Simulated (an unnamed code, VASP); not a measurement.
# Two plane-wave programs on Cd8H

```
Cd H
1.0
     3.36565    1.94316    4.83592
    -3.36565    1.94316    4.83592
     0.00000   -3.88632    4.83592
Cd H
8 1
Cartesian
  0.0000 0.0000 -0.0064
  0.0000 -1.9825 2.3977
  -1.7169 0.9913 2.3977
  -1.7169 -0.9913 4.8562
  1.7169 0.9913 2.3977
  1.7169 -0.9913 4.8562
  0.0000 1.9825 4.8562
  0.0000 0.0000 7.2602
  0.0000 0.0000 3.6269
```

Alike in both runs: functional PBE; k mesh 6 × 6 × 6; occupations gaussian, width 0.1 eV; no spin polarisation.

The unnamed code relaxed the structure, and its values are those at the end. VASP's run is a single point on that final structure, the one shown.

|  | VASP | unnamed code |
| --- | --- | --- |
| version | VASP 6.6.1 | unnamed code |
| potentials or method | VASP PAW PBE potentials, release 64 (Cd, H) | scalar-relativistic, plane waves, PAW |
| plane-wave cutoff (eV) | 520 | 420 |
| valence electrons in the cell | 97 | 161 |

The unnamed code gave:

* gap on the k mesh at the Fermi level (eV): none
* pressure (GPa): 0.0
* rms of the force components (eV/Å): 0.011

What did VASP give for the same quantities?

gap on the k mesh at the Fermi level (eV): none; pressure (GPa): 0.2; rms of the force components (eV/Å): 0.011.

A gap of «none» marks a metal or a gap that the smearing closes. The functional is the same, so the differences come from potentials, cutoffs and numerics. VASP's potentials hold 97 valence electrons a cell and the unnamed code's 161, so a difference there can come from the potentials and not from the codes.

How long it took:

- unnamed code: 26 s of wall time on 2 threads of an Arm Neoverse V2, started by `dft run input.yaml --threads 2 --pin off --max-ram 5120MiB --backend cpu --events-out ev --progress --plain --runs-dir out`.

Each time is that of a single run on a host shared with other jobs, which can slow it. The unnamed code's time covers its whole relaxation, of 2 steps. The unnamed code was a development build.
